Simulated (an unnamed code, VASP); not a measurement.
# MoS2: VASP beside the unnamed code

```xyz
3
Lattice="1.5080 0.9385 5.9589 -1.5080 0.9385 5.9589 0.0000 -1.8769 5.9589" Properties=species:S:1:pos:R:3 pbc="T T T"
Mo    0.0000    0.0000    0.0000
S     0.0000    0.0000   13.5207
S     0.0000    0.0000    4.3560
```

Change from the starting cell: strain -0.0375 x Voigt [1, -1, 0, 0, 0, 0], atoms carried along.

Alike in both runs: task single point; functional PBE; dispersion D3(BJ); k mesh 18 × 18 × 18; occupations gaussian, width 0.15 eV; no spin polarisation.

|  | VASP | unnamed code |
| --- | --- | --- |
| version | VASP 6.6.1 | unnamed code |
| potentials or method | VASP PAW PBE potentials, release 64 (Mo_sv, S) | scalar-relativistic, plane waves, PAW |
| plane-wave cutoff (eV) | 520 | 420 |
| valence electrons in the cell | 26 | 26 |

|  | VASP | unnamed code | unnamed code less VASP |
| --- | --- | --- | --- |
| gap on the k mesh at the Fermi level (eV) | none | none | - |
| pressure (GPa) | 0.8 | 0.9 | +0.11 |
| traceless stress, the component that is largest in VASP (GPa) | 8.92 | 8.91 | -0.006 |
| rms of the force components (eV/Å) | 0.167 | 0.168 | +0.0010 |

Atom by atom the forces differ by 0.006 eV/Å (rms over components). A gap of «none» marks a metal or a gap that the smearing closes.

Cost of the runs:

- unnamed code: 19 s of wall time on 1 thread of an AMD EPYC 9R45 (Zen 5), started by `dft run input.yaml --threads 1 --pin off --max-ram 2560MiB --backend cpu --events-out ev --progress --plain --runs-dir out`.

Each time is that of a single run on a host shared with other jobs, which can slow it. A run may also have computed things that aren't shown. The unnamed code was a development build. These times show the scale of the cost.
